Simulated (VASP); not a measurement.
BN: single point with r2SCAN

The system is BN.

```
CELL_PARAMETERS angstrom
0.00000 -1.81300 -1.81300
0.00000 1.81300 -1.81300
3.62600 0.00000 0.00000
ATOMIC_POSITIONS crystal
B 0.50000 0.50000 0.47104
B 0.00000 0.00000 0.02896
N 0.00000 0.50000 0.25000
N 0.50000 0.00000 0.75000
```

This cell differs from its parent crystal: atoms displaced along a vibrational mode.

| Item | Value |
| --- | --- |
| Program | VASP 6.6.1 |
| Task | single point |
| Functional | r2SCAN |
| Potentials or basis | VASP PAW PBE potentials, release 64 (B_h, N_h) |
| Cutoff | 1460 eV |
| k mesh | 10 × 10 × 6 |
| Occupations | gaussian, width 0.05 eV |
| Spin | no spin polarisation |
| Dipole correction | no |
| Further INCAR settings | ALGO = Normal; EDIFF = 1e-06; NBANDS = 16 |

```json
{"Pressure": "-1.8 GPa", "Largest force": "5.488 eV/Å", "Band gap on the k mesh": "2.81 eV (least direct gap 4.48 eV)"}
```

Forces in eV/Å, atoms in the order of the input:
```
B    5.488  0.000  0.000
B   -5.488  0.000  0.000
N    0.000  0.000  0.000
N    0.000  0.000  0.000
```

Stress tensor (GPa, compression positive):
```
-8.11  0.00  0.00
 0.00  1.40  0.00
 0.00  0.00  1.40
```

Levels at points of the mesh, in eV from the valence-band top:
```tsv
k point	band 4	band 5	band 6	band 7	band 8	band 9	band 10	band 11	band 12	band 13
(0.00, 0.00, 0.00)	-5.91	-5.91	-0.27	0.00	0.00	4.48	8.27	9.17	9.17	10.34
(0.50, 0.00, 0.00)	-7.29	-6.30	-5.69	-4.01	-1.17	9.27	10.21	11.49	12.47	13.79
(0.50, 0.50, 0.00)	-9.95	-5.97	-5.07	-5.07	-4.71	2.81	6.42	9.23	9.23	17.89
(0.00, 0.00, 0.50)	-5.02	-4.57	-4.44	-1.99	-1.99	6.42	7.28	11.83	12.12	13.02
(0.50, 0.00, 0.50)	-10.60	-3.91	-2.35	-2.14	-0.93	9.88	9.89	9.91	10.61	11.99
(0.50, 0.50, 0.50)	-9.13	-7.10	-6.92	-6.67	-6.67	8.69	11.22	12.66	13.94	13.94
```

It took 2.5 min on 1 thread of Intel(R) Xeon(R) 6975P-C (Granite Rapids), on a shared host, peak memory 0.3 GiB.

Caveat: the cell differs from its parent crystal (atoms displaced along a vibrational mode); the stress differs along the axes, from -8 to 1 GPa; the PAW data sets were made with another functional, which shifts forces and pressure a little. A k mesh can miss the band edges.
